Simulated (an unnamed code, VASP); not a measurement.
## One calculation of Ga2SnTe2, two programs

```
Ga Sn Te
1.0
     4.10183    0.00000    0.00000
     0.00000    4.10183    0.00000
     0.00000    0.00000    8.17629
Ga Sn Te
2 1 2
Cartesian
  0.0000 2.0509 4.0881
  2.0509 0.0000 4.0881
  0.0000 0.0000 0.0000
  2.0509 2.0509 1.7294
  2.0509 2.0509 6.4468
```

Change from the starting cell: species swapped into the CeMg2Si2 type (P4/mmm, No. 123).

Alike in both runs: functional PBE; k mesh 10 × 10 × 6; occupations gaussian, width 0.1 eV; no spin polarisation.

The unnamed code relaxed the structure, and its values are those at the end. VASP's run is a single point on that final structure, the one shown.

|  | VASP | unnamed code |
| --- | --- | --- |
| version | VASP 6.6.1 | unnamed code |
| potentials or method | VASP PAW PBE potentials, release 64 (Ga_d, Sn_d, Te) | scalar-relativistic, plane waves, PAW |
| plane-wave cutoff (eV) | 520 | 420 |
| valence electrons in the cell | 52 | 72 |

```tsv
	VASP	unnamed code	unnamed code less VASP
gap on the k mesh at the Fermi level (eV)	none	none	-
pressure (GPa)	0.0	0.0	-0.01
```

A gap of «none» marks a metal or a gap that the smearing closes. With one functional, cell and mesh, what is left measures potentials, basis and numerics. VASP's potentials hold 52 valence electrons a cell and the unnamed code's 72, so a difference there can come from the potentials and not from the codes.

Neither program's run includes spin-orbit coupling.

Time and hardware:

|  | unnamed code | VASP |
| --- | --- | --- |
| wall time | 66 s | not given |
| run on | 1 thread | 1 core |
| processor | Intel Xeon 6975P-C (Granite Rapids) | Intel Xeon 6975P-C (Granite Rapids) |
| launch command | `dft run input.yaml --threads 1 --pin off --max-ram 2560MiB --backend cpu --events-out ev --progress --plain --runs-dir out` | `mpirun -np 1 vasp_std > vasp.out` |

Each run was timed once on a shared host, so it is rough. The unnamed code's time covers its whole relaxation, of 4 steps. The unnamed code was a development build. These times show the scale of the cost.
